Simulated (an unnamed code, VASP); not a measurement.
Two plane-wave programs on SiO2

```
Si O
1.0
     2.82540    0.00000    0.00000
     0.00000    2.82540    0.00000
     0.00000    0.00000    8.18865
Si O
2 4
Direct
  0.00000 0.00000 0.00000
  0.50000 0.50000 0.50000
  0.00000 0.50000 0.39795
  0.00000 0.50000 0.89795
  0.50000 0.00000 0.60205
  0.50000 0.00000 0.10205
```

Alike in both runs: task single point; functional PBE0; k mesh 6 × 6 × 2; no spin polarisation.

|  | VASP | unnamed code |
| --- | --- | --- |
| version | VASP 6.6.1 | unnamed code |
| potentials or method | VASP PAW PBE potentials, release 64 (Si, O) | plane waves, PAW |
| plane-wave cutoff (eV) | 520 | 420 |
| occupations | gaussian, width 0.01 eV | fixed |
| valence electrons in the cell | 32 | 32 |

```csv
,VASP,unnamed code,unnamed code less VASP
gap on the k mesh at the Fermi level (eV),7.93,7.92,-0.008
pressure (GPa),0.0,-0.1,-0.12
"traceless stress, the component that is largest in VASP (GPa)",0.19,0.62,+0.422
rms of the force components (eV/Å),0.063,0.065,+0.0029
```

Atom by atom the forces differ by 0.003 eV/Å (rms over components). The unnamed code's warnings: stress exchange threshold loose, stress scf threshold loose.

Time and hardware:

- unnamed code: 10 s of wall time on 1 NVIDIA H100 GPU, with 2 threads of an AMD EPYC 7R13 (Zen 3).

Each run was timed once on a host shared with other jobs, which can slow it. A run may also have computed things that aren't shown. The unnamed code was a development build.
